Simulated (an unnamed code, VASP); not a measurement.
## Two plane-wave programs on TiO2

```
CELL_PARAMETERS angstrom
1.50404 0.86836 4.89520
-1.50404 0.86836 4.89520
0.00000 -1.73672 4.89520
ATOMIC_POSITIONS crystal
Ti 0.00000 0.00000 0.00000
O 0.60176 0.60176 0.60176
O 0.39824 0.39824 0.39824
```

Alike in both runs: functional PBE; dispersion D3(BJ); k mesh 9 × 9 × 9; occupations gaussian, width 0.02 eV; no spin polarisation; Hubbard terms Ti d U = 4.0 eV.

The unnamed code relaxed the structure, and its values are those at the end. VASP's run is a single point on that final structure, the one shown.

|  | VASP | unnamed code |
| --- | --- | --- |
| version | VASP 6.6.1 | unnamed code |
| potentials or method | VASP PAW PBE potentials, release 64 (Ti_sv, O) | scalar-relativistic, plane waves, PAW |
| plane-wave cutoff (eV) | 600 | 520 |
| valence electrons in the cell | 24 | 24 |

```tsv
	VASP	unnamed code	unnamed code less VASP
gap on the k mesh at the Fermi level (eV)	3.02	2.93	-0.085
least direct gap on the mesh (eV)	3.32	3.22	-0.105
pressure (GPa)	3.3	0.0	-3.35
rms of the force components (eV/Å)	0.183	0.002	-0.1815
```

The programs project onto different local orbitals, so the same U acts differently, and such runs can settle in different states.

How long it took:

|  | unnamed code | VASP |
| --- | --- | --- |
| wall time | 229 s | not given |
| run on | 1 thread | 1 core |
| processor | Arm Neoverse N1 | virtual AMD Turin |
| launch command | `dft run input.yaml --threads 1 --pin off --max-ram 2048MiB --backend cpu --events-out ev --progress --plain --runs-dir out` | `mpirun -np 1 vasp_std > vasp.out` |

Each time is that of a single run on a shared host, so it is rough. The unnamed code's time covers its whole relaxation, of 17 steps. The unnamed code was a development build.
